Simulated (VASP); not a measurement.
Write the native input for VASP 6.6.1 that does the following.

```yaml
Task: single point
Functional: PBE
Potentials_or_basis: VASP PAW PBE potentials, release 64 (Sr_sv, Re)
Cutoff: 600 eV
k_mesh: 6 × 6 × 6
Occupations: gaussian, width 0.05 eV
Spin: no spin polarisation
Dipole_correction: no
Further_INCAR_settings: ALGO = Normal; EDIFF = 1e-06; NBANDS = 16
```

The structure of SrRe lies in POSCAR:

```
SrRe
1.0
    3.6493024604      0.0000000000      0.0000000000
    0.0000000000      3.6493024604      0.0000000000
    0.0000000000      0.0000000000      3.6493024604
Sr Re
1 1
Direct
    0.0000000000      0.0000000000      0.0000000000
    0.5000000000      0.5000000000      0.5000000000
```

These files were run (other wordings do the same):

INCAR

```
SYSTEM = SrRe
  ALGO = Normal
  EDIFF = 1E-6
  ENCUT = 600
  GGA = PE
  GGA_COMPAT = .False.
  ISIF = 2
  ISMEAR = 0
  LASPH = .True.
  LCHARG = .False.
  LREAL = .False.
  LWAVE = .False.
  NBANDS = 16
  NELM = 120
  PREC = Accurate
  SIGMA = 0.05
```

KPOINTS

```
k-points
0
Gamma
  6 6 6
  0 0 0
```

Potentials or basis: VASP PAW PBE potentials, release 64 (Sr_sv, Re).

Command:

```sh
$ cat potpaw_PBE.64/Sr_sv/POTCAR potpaw_PBE.64/Re/POTCAR > POTCAR
$ mpirun -np 1 vasp_std > vasp.out
```

It gave:

```yaml
Pressure: -0.3 GPa
Band_gap_on_the_k_mesh: zero (an odd number of electrons rules out a gap without spin polarisation)
```

Caveat: spin-orbit coupling is left out, which moves the levels of the heavy elements.

It took 15 s on 1 thread of Intel Xeon 8481C, with other jobs on the host, peak memory 0.18 GiB.
